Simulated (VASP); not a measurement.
# KCoS3 (Pm-3m) in VASP: single point with r2SCAN

Aim: the single point of KCoS3 with r2SCAN.

Everything below comes from runs of VASP 6.6.1. Logs are shortened: lines on timing, memory, paths and dates and some standing lists are left out, and cuts for length are marked.

## 1. The cell of the first run

The structure is cubic, space group Pm-3m (No. 221). The conventional cell has a = 4.496 Å, b = 4.496 Å, c = 4.496 Å, α = 90.00°, β = 90.00°, γ = 90.00°. Within 4.2 Å of K (site symmetry m-3m) lie 12 S at 3.18 Å and 8 Co at 3.89 Å. S (site symmetry 4/mmm) has 2 Co at 2.25 Å within 3.0 Å. Co (site symmetry m-3m) has 6 S at 2.25 Å within 3.0 Å.

## 2. Single point, r2SCAN

File POSCAR:

```
KCoS3
1.0
    4.4964540000      0.0000000000      0.0000000000
    0.0000000000      4.4964540000      0.0000000000
    0.0000000000      0.0000000000      4.4964540000
K S Co
1 3 1
Direct
    0.0000000000      0.0000000000      0.0000000000
    0.0000000000      0.5000000000      0.5000000000
    0.5000000000      0.0000000000      0.5000000000
    0.5000000000      0.5000000000      0.0000000000
    0.5000000000      0.5000000000      0.5000000000
```

File INCAR.step1:

```
SYSTEM = KCoS3
ALGO = Normal ; EDIFF = 1E-5
ENCUT = 660 ; GGA = PE
GGA_COMPAT = .False. ; ISMEAR = 1
LASPH = .True. ; LCHARG = .False.
LREAL = .False. ; LWAVE = .True.
NBANDS = 26 ; NELM = 120
PREC = Accurate ; SIGMA = 0.0115
```

File INCAR.step2:

```
SYSTEM = KCoS3
ALGO = Normal ; EDIFF = 1E-6
ENCUT = 660 ; GGA_COMPAT = .False.
ISIF = 2 ; ISMEAR = 1
ISTART = 1 ; LASPH = .True.
LCHARG = .False. ; LMIXTAU = .True.
LREAL = .False. ; LWAVE = .False.
METAGGA = R2SCAN ; NBANDS = 26
NELM = 120 ; PREC = Accurate
SIGMA = 0.0115
```

File KPOINTS:

```
k-points
0
Gamma
  6 6 6
  0 0 0
```

Potentials or basis: VASP PAW PBE potentials, release 64 (K_sv, S, Co).

Launch:

```sh
$ cat potpaw_PBE.64/K_sv/POTCAR potpaw_PBE.64/S/POTCAR potpaw_PBE.64/Co/POTCAR > POTCAR
$ cp INCAR.step1 INCAR
$ mpirun -np 1 vasp_std > vasp.out
$ cp INCAR.step2 INCAR
$ mpirun -np 1 vasp_std > vasp.out
```

OUTCAR:

```text
SYSTEM = KCoS3
   EDIFF = 1E-6
   ENCUT = 660
   ISIF = 2
   ISMEAR = 1
   ISTART = 1
   LASPH = .True.
   LREAL = .False.
   METAGGA = R2SCAN
   NELM = 120
   PREC = Accurate

 ion  position               nearest neighbor table
   1  0.000  0.000  0.000-   2 3.18   3 3.18   4 3.18   2 3.18   3 3.18   2 3.18   4 3.18   2 3.18
                             3 3.18   4 3.18   3 3.18   4 3.18
   2  0.000  0.500  0.500-   5 2.25   5 2.25   1 3.18   1 3.18   1 3.18   1 3.18
   3  0.500  0.000  0.500-   5 2.25   5 2.25   1 3.18   1 3.18   1 3.18   1 3.18
   4  0.500  0.500  0.000-   5 2.25   5 2.25   1 3.18   1 3.18   1 3.18   1 3.18
   5  0.500  0.500  0.500-   2 2.25   3 2.25   4 2.25   4 2.25   3 2.25   2 2.25

  LATTYP: Found a simple cubic cell.
 ALAT       =     4.4964540000

  Lattice vectors:

 A1 = (   4.4964540000,   0.0000000000,   0.0000000000)
 A2 = (   0.0000000000,   4.4964540000,   0.0000000000)
 A3 = (   0.0000000000,   0.0000000000,   4.4964540000)

Analysis of symmetry for initial positions (statically):
=====================================================================
 Subroutine PRICEL returns:
 Original cell was already a primitive cell.

 Routine SETGRP: Setting up the symmetry group for a
 simple cubic supercell.

 Subroutine GETGRP returns: Found 48 space group operations
 (whereof 48 operations were pure point group operations)
 out of a pool of 48 trial point group operations.

The static configuration has the point symmetry O_h .

Analysis of symmetry for dynamics (positions and initial velocities):
=====================================================================
 Subroutine PRICEL returns:
 Original cell was already a primitive cell.

 Routine SETGRP: Setting up the symmetry group for a
 simple cubic supercell.

 Subroutine GETGRP returns: Found 48 space group operations
 (whereof 48 operations were pure point group operations)
 out of a pool of 48 trial point group operations.

The dynamic configuration has the point symmetry O_h .

 Subroutine INISYM returns: Found 48 space group operations
 (whereof 48 operations are pure point group operations),
 and found     1 'primitive' translations

----------------------------------------------------------------------------------------

                                     Primitive cell

  volume of cell :      90.9098

  direct lattice vectors                    reciprocal lattice vectors
     4.496454000  0.000000000  0.000000000     0.222397471  0.000000000  0.000000000
     0.000000000  4.496454000  0.000000000     0.000000000  0.222397471  0.000000000
     0.000000000  0.000000000  4.496454000     0.000000000  0.000000000  0.222397471

  length of vectors
     4.496454000  4.496454000  4.496454000     0.222397471  0.222397471  0.222397471

  position of ions in fractional coordinates (direct lattice)
     0.000000000  0.000000000  0.000000000
     0.000000000  0.500000000  0.500000000
     0.500000000  0.000000000  0.500000000
     0.500000000  0.500000000  0.000000000
     0.500000000  0.500000000  0.500000000

  ion indices of the primitive-cell ions
   primitive index   ion index
                 1           1
                 2           2
                 3           3
                 4           4
                 5           5

----------------------------------------------------------------------------------------

 KPOINTS: k-points

Automatic generation of k-mesh.
 Grid dimensions read from file:
 generate k-points for:    6    6    6

 Generating k-lattice:

  Cartesian coordinates                     Fractional coordinates (reciprocal lattice)
     0.037066245  0.000000000  0.000000000     0.166666667  0.000000000  0.000000000
     0.000000000  0.037066245  0.000000000     0.000000000  0.166666667  0.000000000
     0.000000000  0.000000000  0.037066245     0.000000000  0.000000000  0.166666667

  Length of vectors
     0.037066245  0.037066245  0.037066245

  Shift w.r.t. Gamma in fractional coordinates (k-lattice)
     0.000000000  0.000000000  0.000000000

 Subroutine IBZKPT returns following result:
 ===========================================

 Found     20 irreducible k-points:

 Following reciprocal coordinates:
            Coordinates               Weight
  0.000000  0.000000  0.000000      1.000000
  0.166667  0.000000  0.000000      6.000000
  0.333333  0.000000  0.000000      6.000000
  0.500000  0.000000  0.000000      3.000000
  0.166667  0.166667  0.000000     12.000000
  0.333333  0.166667  0.000000     24.000000
[... 12 lines left out ...]
  0.500000  0.500000  0.333333      6.000000
  0.500000  0.500000  0.500000      1.000000
   k-points           NKPTS =     20   k-points in BZ     NKDIM =     20   number of bands    NBANDS=     26
   number of dos      NEDOS =    301   number of ions     NIONS =      5
   total plane-waves  NPLWV =  64000
   dimension x,y,z NGX =    40 NGY =   40 NGZ =   40
   dimension x,y,z NGXF=    80 NGYF=   80 NGZF=   80
   ions per type =               1   3   1
   NGX,Y,Z   is equivalent  to a cutoff of  14.79, 14.79, 14.79 a.u.
   NGXF,Y,Z  is equivalent  to a cutoff of  29.58, 29.58, 29.58 a.u.
 SYSTEM =  KCoS3
   PREC   = accura    normal or accurate (medium, high low for compatibility)
   ISTART =      1    job   : 0-new  1-cont  2-samecut
   ICHARG =      0    charge: 1-file 2-atom 10-const
   ISPIN  =      1    spin polarized calculation?
   LNONCOLLINEAR =      F non collinear calculations
   LSORBIT =      F    spin-orbit coupling
   LASPH  =      T    aspherical Exc in radial PAW
   ENCUT  =  660.0 eV  48.51 Ry    6.96 a.u.   9.42  9.42  9.42*2*pi/ulx,y,z
   NELM   =    120;   NELMIN=  2; NELMDL=  0     # of ELM steps
   EDIFF  = 0.1E-05   stopping-criterion for ELM
   LREAL  =      F    real-space projection
   EDIFFG = 0.1E-04   stopping-criterion for IOM
   NSW    =      0    number of steps for IOM
   IBRION =     -1    ionic relax: 0-MD 1-quasi-New 2-CG
   NFREE  =      0    steps in history (QN), initial steepest desc. (CG)
   ISIF   =      2    stress and relaxation
   ISYM   =      2    0-nonsym 1-usesym 2-fastsym
   POTIM  = 0.5000    time-step for ionic-motion
   TEBEG  =    0.0;   TEEND  =   0.0 temperature during run
   PSTRESS=    0.0 pullay stress
   NELECT =      36.0000    total number of electrons
   NUPDOWN=      -1.0000    fix difference up-down
   EMIN   =  10.00;   EMAX   =-10.00  energy-range for DOS
   EFERMI =   0.00;   METHOD = LEGACY
   ISMEAR =     1;   SIGMA  =   0.01  broadening in eV -4-tet -1-fermi 0-gaus
   EFERMI_NEDOS =   21; number of points for ismear=-14 and -15
   IALGO  =     38    algorithm
   IMIX   =      4    mixing-type and parameters
     AMIX     =   0.40;   BMIX     =  1.00
     AMIX_MAG =   1.60;   BMIX_MAG =  1.00
  volume/ion in A,a.u.               =      18.18       122.70
  Fermi-wavevector in a.u.,A,eV,Ry     =   1.202187  2.271805 19.663882  1.445255
  Thomas-Fermi vector in A             =   2.337976
   LORBIT       =      0    0 simple, 1 ext, 2 COOP (PROOUT), +10 PAW based schemes
   METAGGA = R2SCAN    functional components
   LHFCALC =     F    Hartree Fock is set to
   AEXX    =    0.0000 exact exchange contribution
   IVDW    =     0    specifies the selected vdW correction
   LEPSILON=     F    determine dielectric tensor
   LRPA    =     F    only Hartree local field effects (RPA)
 non-spin polarized calculation
 Methfessel and Paxton  Order N= 1 SIGMA  =   0.01
  energy-cutoff  :      660.00
  volume of cell :       90.91
 maximum number of plane-waves:      3532
 NGX is ok and might be reduce to    40

 number of electron      35.9999994 magnetization

 Free energy of the ion-electron system (eV)
  ---------------------------------------------------
  ext. energy  EPLUGINS =         0.00000000
  ---------------------------------------------------
  free energy    TOTEN  =       -43.77915794 eV

  energy without entropy =      -43.77932799  energy(sigma->0) =      -43.77921463

 E-fermi :   4.2703     XC(G=0): -10.7574

 val. band max:        4.2477208787   @ k =   0.5000   0.5000   0.0000
 cond. band min:       4.2732087985   @ k =   0.5000   0.3333   0.0000
 fundamental gap:      0.0254879198
 Fermi energy:         4.2703010547

 k-point     1 :       0.0000    0.0000    0.0000
  band No.  band energies     occupation
      1     -25.7501      2.00000
      2     -10.4155      2.00000
      3      -8.5660      2.00000
      4      -8.5660      2.00000
      5      -8.5660      2.00000
      6      -7.8612      2.00000
[... 18 lines left out ...]
     25      11.2012      0.00000
     26      11.2012      0.00000

 k-point     2 :       0.1667    0.0000    0.0000
  band No.  band energies     occupation
      1     -25.7489      2.00000
      2     -10.3496      2.00000
      3      -8.6287      2.00000
      4      -8.5598      2.00000
      5      -8.5598      2.00000
      6      -7.8639      2.00000
[... 18 lines left out ...]
     25      11.3319      0.00000
     26      11.6705      0.00000

 k-point     3 :       0.3333    0.0000    0.0000
  band No.  band energies     occupation
      1     -25.7467      2.00000
      2     -10.2163      2.00000
      3      -8.6782      2.00000
      4      -8.5475      2.00000
      5      -8.5475      2.00000
      6      -7.9614      2.00000
[... 18 lines left out ...]
     25      11.9410      0.00000
     26      12.9607      0.00000

 k-point     4 :       0.5000    0.0000    0.0000
  band No.  band energies     occupation
      1     -25.7456      2.00000
      2     -10.1509      2.00000
      3      -8.6492      2.00000
      4      -8.5413      2.00000
      5      -8.5413      2.00000
      6      -8.0702      2.00000
[... 18 lines left out ...]
     25      12.8101      0.00000
     26      13.4015      0.00000
[... 380 lines left out ...]
      1     -25.7399      2.00000
      2      -9.2256      2.00000
      3      -8.9799      2.00000
      4      -8.6244      2.00000
      5      -8.3261      2.00000
      6      -8.2460      2.00000
[... 18 lines left out ...]
     25      12.7427      0.00000
     26      12.8903      0.00000

 k-point    19 :       0.5000    0.5000    0.3333
  band No.  band energies     occupation
      1     -25.7390      2.00000
      2      -8.9195      2.00000
      3      -8.9195      2.00000
      4      -8.6200      2.00000
      5      -8.6012      2.00000
      6      -8.1972      2.00000
[... 18 lines left out ...]
     25      12.3159      0.00000
     26      13.3915      0.00000

 k-point    20 :       0.5000    0.5000    0.5000
  band No.  band energies     occupation
      1     -25.7381      2.00000
      2      -8.6524      2.00000
      3      -8.6524      2.00000
      4      -8.6524      2.00000
      5      -8.4768      2.00000
      6      -8.4768      2.00000
[... 18 lines left out ...]
     25      11.6581      0.00000
     26      13.3865      0.00000

------------------------ aborting loop because EDIFF is reached ----------------------------------------

  FORCE on cell =-STRESS in cart. coord.  units (eV):
  Direction    XX          YY          ZZ          XY          YZ          ZX
  --------------------------------------------------------------------------------------
  -------------------------------------------------------------------------------------
  Total        2.2668101      2.2668101      2.2668101      0.0000000      0.0000000      0.0000000
  in kB       39.9498588     39.9498588     39.9498588      0.0000000      0.0000000      0.0000000
  external PRESSURE =      39.9498588 kB  Pullay stress =       0.0000000 kB

 VOLUME and BASIS-vectors are now :
 -----------------------------------------------------------------------------
  energy-cutoff  :      660.00
  volume of cell :       90.91
      direct lattice vectors                 reciprocal lattice vectors
     4.496454000  0.000000000  0.000000000     0.222397471  0.000000000  0.000000000
     0.000000000  4.496454000  0.000000000     0.000000000  0.222397471  0.000000000
     0.000000000  0.000000000  4.496454000     0.000000000  0.000000000  0.222397471

 POSITION                                       TOTAL-FORCE (eV/Angst)
 -----------------------------------------------------------------------------------
      0.00000      0.00000      0.00000         0.000000      0.000000      0.000000
      0.00000      2.24823      2.24823         0.000000      0.000000      0.000000
      2.24823      0.00000      2.24823         0.000000      0.000000      0.000000
      2.24823      2.24823      0.00000         0.000000      0.000000      0.000000
      2.24823      2.24823      2.24823         0.000000      0.000000      0.000000
 -----------------------------------------------------------------------------------
    total drift:                               -0.000000      0.000000     -0.000000

  FREE ENERGIE OF THE ION-ELECTRON SYSTEM (eV)
  ---------------------------------------------------
  free  energy   TOTEN  =       -43.7791579425 eV

  energy  without entropy=      -43.7793279930  energy(sigma->0) =      -43.77921463
```

Wall time 3.4 min (1 thread of Intel Xeon (Emerald Rapids), shared host); peak memory 0.3 GiB.

What came out:

```
Free energy            : -43.7792 eV
Pressure               : 4.0 GPa
Band gap on the k mesh : zero (bands 18 and 19 overlap by 1.39 eV)
```

Caveat: the cell stands under pressure; the PAW data sets were made with another functional, which shifts forces and pressure a little; the run has no spin polarisation.

The gap in the log of VASP goes by the Fermi energy; the results here count the filled bands.